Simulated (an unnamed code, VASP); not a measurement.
Two plane-wave programs on TaSnO

```
Ta Sn O
1.0
     4.07129    0.00000    0.00000
     0.00000    4.07129    0.00000
     0.00000    0.00000    3.85311
Ta Sn O
1 1 1
Direct
  0.00000 0.00000 0.22327
  0.50000 0.50000 0.22314
  0.00000 0.00000 0.72317
```

Alike in both runs: functional PBE; k mesh 6 × 6 × 5; occupations gaussian, width 0.2 eV; no spin polarisation.

The unnamed code relaxed the structure, and its values are those at the end. VASP's run is a single point on that final structure, the one shown.

```csv
,VASP,unnamed code
version,VASP 6.6.1,unnamed code
potentials or method,"VASP PAW PBE potentials, release 64 (Ta_pv, Sn_d, O)","scalar-relativistic, plane waves, PAW"
plane-wave cutoff (eV),520,420
valence electrons in the cell,31,33
```

|  | VASP | unnamed code | unnamed code less VASP |
| --- | --- | --- | --- |
| gap on the k mesh at the Fermi level (eV) | none | none | - |
| pressure (GPa) | -0.1 | -0.3 | -0.20 |

A gap of «none» marks a metal or a gap that the smearing closes. VASP's potentials hold 31 valence electrons a cell and the unnamed code's 33, so a difference there can come from the potentials and not from the codes.

Spin-orbit coupling is off throughout.

Time and hardware:

- unnamed code: 42 s of wall time on 1 thread of an Arm Neoverse V2, started by `dft run input.yaml --threads 1 --pin off --max-ram 2560MiB --backend cpu --events-out ev --progress --plain --runs-dir out`.

Each run was timed once on a host shared with other jobs, which can slow it. The unnamed code's time covers its whole relaxation, of 12 steps. The unnamed code was a development build.
